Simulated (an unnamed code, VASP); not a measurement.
## LiSi2 in VASP and in the unnamed code

```
Li Si
1.0
     1.53119    0.88403    5.90128
    -1.53119    0.88403    5.90128
     0.00000   -1.76807    5.90128
Li Si
1 2
Direct
  0.00000 0.00000 0.00000
  0.78496 0.78496 0.78496
  0.21504 0.21504 0.21504
```

Alike in both runs: functional PBE; k mesh 6 × 6 × 6; occupations gaussian, width 0.1 eV; no spin polarisation.

The unnamed code relaxed the structure, and its values are those at the end. VASP's run is a single point on that final structure, the one shown.

|  | VASP | unnamed code |
| --- | --- | --- |
| version | VASP 6.6.1 | unnamed code |
| potentials or method | VASP PAW PBE potentials, release 64 (Li_sv, Si) | scalar-relativistic, plane waves, PAW |
| plane-wave cutoff (eV) | 520 | 420 |
| valence electrons in the cell | 11 | 11 |

The unnamed code gave:

```
gap on the k mesh at the Fermi level (eV) : none
rms of the force components (eV/Å)        : 0.002
```

Problem. Which values does VASP return?

Solution. gap on the k mesh at the Fermi level (eV): none; rms of the force components (eV/Å): 0.005.

A gap of «none» marks a metal or a gap that the smearing closes. The functional is the same, so the differences come from potentials, cutoffs and numerics.

The k mesh is coarse, so the values compare programs but aren't converged. Noted on VASP's run: the cutoff is under 1.25 times that of the potentials, so the pressure is a little rough.

How long it took:

- unnamed code: 12 s of wall time on 1 thread of an Arm Neoverse V1, started by `dft run input.yaml --threads 1 --pin off --max-ram 2560MiB --backend cpu --events-out ev --progress --plain --runs-dir out`.

Each time is that of a single run on a shared host, so it is rough. The unnamed code's time covers its whole relaxation, of 10 steps. The unnamed code was a development build.
